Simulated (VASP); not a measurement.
Input of a VASP 6.6.1 run:

Contents of POSCAR:

```
Ru
1.0
   -1.3639766349      1.3639766349      4.0647135132
    1.3639766349     -1.3639766349      4.0647135132
    1.3639766349      1.3639766349     -4.0647135132
Ru
2
Direct
    0.8504261458      0.8504261458      0.0000000000
    0.1495738542      0.1495738542      0.0000000000
```

Contents of INCAR.step1:

```
PREC = Accurate ; ENCUT = 520
ISMEAR = 0 ; SIGMA = 0.1
LREAL = F ; LASPH = T
NELM = 80 ; NBANDS = 21
GGA = PE ; ALGO = Normal
EDIFF = 1E-4 ; LWAVE = T
LCHARG = F ; KPAR = 4
```

Contents of INCAR.step2:

```
PREC = Accurate ; ENCUT = 520
EDIFF = 1E-6 ; ISMEAR = 0
SIGMA = 0.1 ; LREAL = F
LASPH = T ; NELM = 80
ALGO = Normal ; ISIF = 2
LWAVE = F ; LCHARG = F
METAGGA = R2SCAN ; LMIXTAU = T
NBANDS = 21 ; ISTART = 1
KPAR = 4
```

Contents of KPOINTS:

```
regular mesh
0
Gamma
  28 28 28
```

Potentials or basis: VASP PAW PBE potentials, release 64 (Ru_pv).

Run with:

```console
$ cat potpaw_PBE.64/Ru_pv/POTCAR > POTCAR
$ cp INCAR.step1 INCAR
$ mpirun -np 4 vasp_std > vasp.out
$ cp INCAR.step2 INCAR
$ mpirun -np 4 vasp_std > vasp.out
```

**Question.** Predict the pressure.

**Answer.** 1.3 GPa.

**Question.** Estimate the band gap on the k mesh.

**Answer.** Zero (bands 14 and 15 overlap by 3.42 eV).

**Question.** Estimate the largest force.

**Answer.** 0.067 eV/Å.

Stress tensor (GPa, compression positive):
```
1.23 0.00 0.00
0.00 1.23 0.00
0.00 0.00 1.45
```

Caveat: the PAW data sets were made with another functional, which shifts forces and pressure a little.

Cost: the r2SCAN single point behind this (2 atoms in its input) took 64 min (wall time) on 4 MPI ranks of virtual AMD Turin. The host was shared with other jobs.
